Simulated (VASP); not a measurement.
# CrB3P4 (P4/m) in VASP: relaxation of cell and atoms with PBE

Aim: the relaxation of cell and atoms of CrB3P4 with PBE.

Program: VASP 6.6.1. These are calculated values, not measurements. Logs are shortened: lines on timing, memory, paths and dates and some standing lists are left out, and cuts for length are marked.

## (1) The cell of the first run

The structure is tetragonal, space group P4/m (No. 83). The conventional cell has a = 4.789 Å, b = 4.789 Å, c = 4.912 Å, α = 90.00°, β = 90.00°, γ = 90.00°. Cr (site symmetry 4/m) has 6 B at 2.39 to 2.46 Å and 8 P at 3.07 Å within 3.2 Å. B (site symmetry 4/m) has 4 P at 1.83 Å and 2 Cr at 2.46 Å within 2.5 Å. Within 3.2 Å of B (site symmetry 2/m) lie 2 Cr at 2.39 Å and 4 P at 2.64 Å. Within 2.4 Å of P (site symmetry m) lie 1 B at 1.83 Å and 1 P at 1.92 Å.

The cell was generated, and may not be a known phase.

## (2) Relaxation of cell and atoms, PBE, collinear spin, ferromagnetic start

INCAR

```
ALGO = Normal
EDIFF = 1E-7
EDIFFG = -0.08
ENCUT = 500
GGA = PE
GGA_COMPAT = False
IBRION = 2
ISIF = 3
ISMEAR = 0
ISPIN = 2
LASPH = True
LCHARG = False
LMAXMIX = 4
LORBIT = 11
LREAL = False
LWAVE = False
MAGMOM = 3 0 0 0 0 0 0 0
NELM = 200
NELMIN = 4
NSW = 36
PREC = Accurate
SIGMA = 0.2
```

KPOINTS

```
k-points
0
Gamma
  4 4 3
```

POSCAR

```
CrB3P4
1.0
    4.7888057500      0.0000000000      0.0000000000
    0.0000000000      4.7888057500      0.0000000000
    0.0000000000      0.0000000000      4.9115420100
Cr B P
1 3 4
Direct
    0.5000000000      0.5000000000      0.5000000000
    0.5000000000      0.5000000000      0.0000000000
    0.0000000000      0.5000000000      0.5000000000
    0.5000000000      0.0000000000      0.5000000000
    0.3604183400      0.8566829500      0.0000000000
    0.6395816600      0.1433170500      0.0000000000
    0.1433170500      0.3604183400      0.0000000000
    0.8566829500      0.6395816600      0.0000000000
```

Potentials or basis: VASP PAW PBE potentials, release 64 (Cr_pv, B, P).

On the command line:

```bash
$ cat potpaw_PBE.64/Cr_pv/POTCAR potpaw_PBE.64/B/POTCAR potpaw_PBE.64/P/POTCAR > POTCAR
$ mpirun -np 1 vasp_std > vasp.out
```

OUTCAR:

```text
EDIFF = 1E-7
   EDIFFG = -0.08
   ENCUT = 500
   GGA = PE
   IBRION = 2
   ISIF = 3
   ISMEAR = 0
   ISPIN = 2
   LASPH = True
   LORBIT = 11
   LREAL = False
   NELM = 200
   NELMIN = 4
   NSW = 36
   PREC = Accurate

 ion  position               nearest neighbor table
   1  0.500  0.500  0.500-   3 2.39   4 2.39   4 2.39   3 2.39   2 2.46   2 2.46   8 3.07   5 3.07
                             5 3.07   6 3.07   7 3.07   8 3.07   6 3.07   7 3.07
   2  0.500  0.500  0.000-   5 1.83   6 1.83   7 1.83   8 1.83   1 2.46   1 2.46
   3  0.000  0.500  0.500-   1 2.39   1 2.39
   4  0.500  0.000  0.500-   1 2.39   1 2.39
   5  0.360  0.857  0.000-   2 1.83   6 1.92   7 2.59   8 2.59   7 2.63   8 2.63   1 3.07   1 3.07

   6  0.640  0.143  0.000-   2 1.83   5 1.92   7 2.59   8 2.59   7 2.63   8 2.63   1 3.07   1 3.07

   7  0.143  0.360  0.000-   2 1.83   8 1.92   6 2.59   5 2.59   5 2.63   6 2.63   1 3.07   1 3.07

   8  0.857  0.640  0.000-   2 1.83   7 1.92   6 2.59   5 2.59   5 2.63   6 2.63   1 3.07   1 3.07

  LATTYP: Found a simple tetragonal cell.
 ALAT       =     4.7888057500
 C/A-ratio  =     1.0256298264

  Lattice vectors:

 A1 = (   4.7888057500,   0.0000000000,   0.0000000000)
 A2 = (   0.0000000000,   4.7888057500,   0.0000000000)
 A3 = (   0.0000000000,   0.0000000000,   4.9115420100)

Analysis of symmetry for initial positions (statically):
=====================================================================
 Subroutine PRICEL returns:
 Original cell was already a primitive cell.

 Routine SETGRP: Setting up the symmetry group for a
 simple tetragonal supercell.

 Subroutine GETGRP returns: Found  8 space group operations
 (whereof  8 operations were pure point group operations)
 out of a pool of 16 trial point group operations.

The static configuration has the point symmetry C_4h.

Analysis of symmetry for dynamics (positions and initial velocities):
=====================================================================
 Subroutine PRICEL returns:
 Original cell was already a primitive cell.

 Routine SETGRP: Setting up the symmetry group for a
 simple tetragonal supercell.

 Subroutine GETGRP returns: Found  8 space group operations
 (whereof  8 operations were pure point group operations)
 out of a pool of 16 trial point group operations.

The dynamic configuration has the point symmetry C_4h.

Analysis of structural, dynamic, and magnetic symmetry:
=====================================================================
 Subroutine PRICEL returns:
 Original cell was already a primitive cell.

[... 144 lines left out ...]
   NGX = 17   NGY = 17   NGZ = 17

--------------------------------------- Ionic step        1  -------------------------------------------

 number of electron      40.9999998 magnetization       2.1572676

 Free energy of the ion-electron system (eV)
  ---------------------------------------------------
  ext. energy  EPLUGINS =         0.00000000
  ---------------------------------------------------
  free energy    TOTEN  =       -40.08882760 eV

  energy without entropy =      -39.99600141  energy(sigma->0) =      -40.04241451

------------------------ aborting loop because EDIFF is reached ----------------------------------------

  FORCE on cell =-STRESS in cart. coord.  units (eV):
  Direction    XX          YY          ZZ          XY          YZ          ZX
  --------------------------------------------------------------------------------------
  -------------------------------------------------------------------------------------
  Total       13.7465781     13.7465781     -8.3145380      0.0000008      0.0000000     -0.0000000
  in kB      195.5387712    195.5387712   -118.2704907      0.0000110      0.0000000     -0.0000000
  external PRESSURE =      90.9356839 kB  Pullay stress =       0.0000000 kB
[... 111 lines left out ...]
  FREE ENERGIE OF THE ION-ELECTRON SYSTEM (eV)
  ---------------------------------------------------
  free  energy   TOTEN  =       -41.4512110207 eV

  energy  without entropy=      -41.2802022843  energy(sigma->0) =      -41.36570665

[... ionic steps 4 to 13 ...]

--------------------------------------- Ionic step       14  -------------------------------------------

 number of electron      41.0000024 magnetization      -0.0000149

------------------------ aborting loop because EDIFF is reached ----------------------------------------
[... 81 lines left out ...]
 number of electron      41.0000025 magnetization      -0.0000060

 number of electron      41.0000025 magnetization       0.0000122

 Free energy of the ion-electron system (eV)
  ---------------------------------------------------
  ext. energy  EPLUGINS =         0.00000000
  ---------------------------------------------------
  free energy    TOTEN  =       -43.94169593 eV

  energy without entropy =      -43.81948761  energy(sigma->0) =      -43.88059177

 E-fermi :   8.9731     XC(G=0): -11.4940

 val. band max:        8.9565931039   @ k =   0.2500   0.0000   0.0000
 cond. band min:       9.0147622569   @ k =   0.5000   0.0000   0.3333
 fundamental gap:      0.0581691530
 Fermi energy:         8.9730968414

 spin component 1

 k-point     1 :       0.0000    0.0000    0.0000
  band No.  band energies     occupation
      1     -34.3709      1.00000
      2     -34.1349      1.00000
      3     -34.1349      1.00000
      4      -7.5971      1.00000
      5      -3.7227      1.00000
      6      -2.3465      1.00000
[... 349 lines left out ...]
     26      11.9971      0.00000
     27      11.9971      0.00000
 Fermi energy:         8.9730968414

 spin component 2

 k-point     1 :       0.0000    0.0000    0.0000
  band No.  band energies     occupation
      1     -34.3709      1.00000
      2     -34.1349      1.00000
      3     -34.1349      1.00000
      4      -7.5971      1.00000
      5      -3.7227      1.00000
      6      -2.3465      1.00000
[... 384 lines left out ...]
  FREE ENERGIE OF THE ION-ELECTRON SYSTEM (eV)
  ---------------------------------------------------
  free  energy   TOTEN  =       -43.9416959295 eV

  energy  without entropy=      -43.8194876148  energy(sigma->0) =      -43.88059177

 reached required accuracy - stopping structural energy minimisation

 total charge

# of ion       s       p       d       tot
------------------------------------------
    1        0.323   6.326   4.435  11.083
    2        0.758   1.256   0.000   2.013
    3        0.703   0.915   0.000   1.618
    4        0.703   0.915   0.000   1.618
    5        1.071   1.315   0.000   2.385
    6        1.071   1.315   0.000   2.385
    7        1.071   1.315   0.000   2.385
    8        1.071   1.315   0.000   2.385
--------------------------------------------------
tot          6.769  14.669   4.435  25.873

 magnetization (x)

# of ion       s       p       d       tot
------------------------------------------
    1       -0.000  -0.000   0.000   0.000
    2       -0.000  -0.000   0.000  -0.000
    3       -0.000  -0.000   0.000  -0.000
    4       -0.000  -0.000   0.000  -0.000
    5        0.000   0.000   0.000   0.000
    6        0.000   0.000   0.000   0.000
    7        0.000   0.000   0.000   0.000
    8        0.000   0.000   0.000   0.000
--------------------------------------------------
tot         -0.000   0.000   0.000   0.000
```

OSZICAR:

```text
N       E                     dE             d eps       ncg     rms          rms(c)
DAV:   1     0.236441697740E+03    0.23644E+03   -0.19748E+04  1448   0.137E+03
DAV:   2    -0.221635243318E+02   -0.25861E+03   -0.25036E+03  1415   0.300E+02
DAV:   3    -0.455772076036E+02   -0.23414E+02   -0.22051E+02  1794   0.782E+01
[... 304 lines left out ...]
DAV:   8    -0.439416964613E+02   -0.11423E-05   -0.59854E-06  1632   0.150E-02    0.101E-02
DAV:   9    -0.439416989200E+02   -0.24587E-05   -0.46690E-06  1775   0.894E-03    0.174E-02
DAV:  10    -0.439416957220E+02    0.31980E-05   -0.95912E-06  1640   0.140E-02    0.568E-03
DAV:  11    -0.439416958950E+02   -0.17296E-06   -0.53351E-07  1192   0.380E-03    0.178E-03
DAV:  12    -0.439416959295E+02   -0.34513E-07   -0.70415E-08   696   0.256E-03
  16 F= -.43941696E+02 E0= -.43880592E+02  d E =-.976760E-02  mag=     0.0000
```

CONTCAR:

```text
CrB3P4
   1.00000000000000
     5.0575738670094159    0.0000000559043508    0.0000000000000000
    -0.0000000559043508    5.0575738670094159    0.0000000000000000
    -0.0000000000000000    0.0000000000000000    3.7076838953589717
  Cr              B               P
     1     3     4
Direct
     0.5000000000000000    0.5000000000000000    0.5000000000000000
     0.5000000000000000    0.5000000000000000    0.0000000000000000
     0.0000000000000000    0.5000000000000000    0.5000000000000000
     0.5000000000000000    0.0000000000000000    0.5000000000000000
     0.3044302122014002    0.8738686897871676    0.0000000000000000
     0.6955697877985999    0.1261313102128325    0.0000000000000000
     0.1261313102128325    0.3044302122014002    0.0000000000000000
     0.8738686897871676    0.6955697877985999    0.0000000000000000

  0.00000000E+00  0.00000000E+00  0.00000000E+00
  0.00000000E+00  0.00000000E+00  0.00000000E+00
  0.00000000E+00  0.00000000E+00  0.00000000E+00
  0.00000000E+00  0.00000000E+00  0.00000000E+00
  0.00000000E+00  0.00000000E+00  0.00000000E+00
  0.00000000E+00  0.00000000E+00  0.00000000E+00
  0.00000000E+00  0.00000000E+00  0.00000000E+00
  0.00000000E+00  0.00000000E+00  0.00000000E+00
```

Run time: 34 min. Hardware: 1 thread of Oxide Virtual Turin-like, shared host; peak memory 0.25 GiB.

What came out:

```yaml
Free_energy: -43.9417 eV
Relaxed_volume: 11.85 Å³/atom
Relaxed_cell: a = 5.058 Å, b = 5.058 Å, c = 3.708 Å, α = 90.00°, β = 90.00°, γ = 90.00°
Space_group_after_relaxing_to_0.1_Å: P4/m (No. 83)
Energy_gained_by_relaxing: 481.6 meV/atom
Ionic_steps: 16
Pressure_after_relaxing: 0.0 GPa
Largest_force_after_relaxing: 0.016 eV/Å
Net_moment: 0.00 μB per cell
Valence_electrons_inside_the_program's_atomic_spheres: Cr 11.08; B 2.01, 1.62 (each value once); P 2.38
```

Forces on the atoms (eV/Å):
```
Cr   0.000  0.000  0.000
B    0.000  0.000  0.000
B    0.000  0.000  0.000
B    0.000  0.000  0.000
P    0.010  0.013  0.000
P   -0.010 -0.013  0.000
P   -0.013  0.010  0.000
P    0.013 -0.010  0.000
```

The path:
```tsv
step	energy change (eV)	largest force (eV/Å)	pressure (GPa)	volume (Å³)
1	0.0000	5.3719	9.09	112.63
2	-0.8650	0.7009	-16.19	125.46
3	-1.3624	1.3660	-9.57	118.75
4	-1.3679	1.1894	-10.96	119.79
5	-2.5323	0.7267	-8.32	106.83
6	-3.0056	0.2103	-1.35	96.63
7	-3.0263	0.4220	1.03	94.37
8	-3.2934	0.0403	0.67	93.59
9	-3.6081	0.3431	8.58	90.41
10	-3.7628	0.2630	2.71	92.17
11	-3.7687	0.3093	5.92	91.12
12	-3.8048	0.2859	4.26	91.62
13	-3.7590	0.3287	-1.92	97.31
14	-3.8431	0.0366	1.51	93.86
15	-3.8442	0.0254	-1.43	95.78
16	-3.8529	0.0162	-0.05	94.84
```

Final structure:
```
Cr B P
1.0
     5.05757    0.00000    0.00000
     0.00000    5.05757    0.00000
     0.00000    0.00000    3.70768
Cr B P
1 3 4
Direct
  0.50000 0.50000 0.50000
  0.50000 0.50000 0.00000
  0.00000 0.50000 0.50000
  0.50000 0.00000 0.50000
  0.30443 0.87387 0.00000
  0.69557 0.12613 0.00000
  0.12613 0.30443 0.00000
  0.87387 0.69557 0.00000
```

Levels at points of the mesh, in eV from the Fermi level:
Spin up:
| k point | band 18 | band 19 | band 20 | band 21 | band 22 | band 23 |
| --- | --- | --- | --- | --- | --- | --- |
| (0.00, 0.00, 0.00) | -1.95 | 0.09 | 0.21 | 0.23 | 0.23 | 0.73 |
| (0.50, 0.00, 0.00) | -0.96 | -0.93 | -0.39 | -0.08 | 0.25 | 0.50 |
| (0.50, 0.50, 0.00) | -2.08 | -1.94 | -1.64 | -1.64 | -0.37 | -0.37 |
Spin down:
```tsv
k point	band 18	band 19	band 20	band 21	band 22	band 23
(0.00, 0.00, 0.00)	-1.95	0.09	0.21	0.23	0.23	0.73
(0.50, 0.00, 0.00)	-0.96	-0.93	-0.39	-0.08	0.25	0.50
(0.50, 0.50, 0.00)	-2.08	-1.94	-1.64	-1.64	-0.37	-0.37
```

Caveat: the k points lie up to 0.56 Å⁻¹ apart in the final cell; the volume moved by over 15 % at a fixed basis, so the end points are rough; the moments typed at the start vanished in this run.
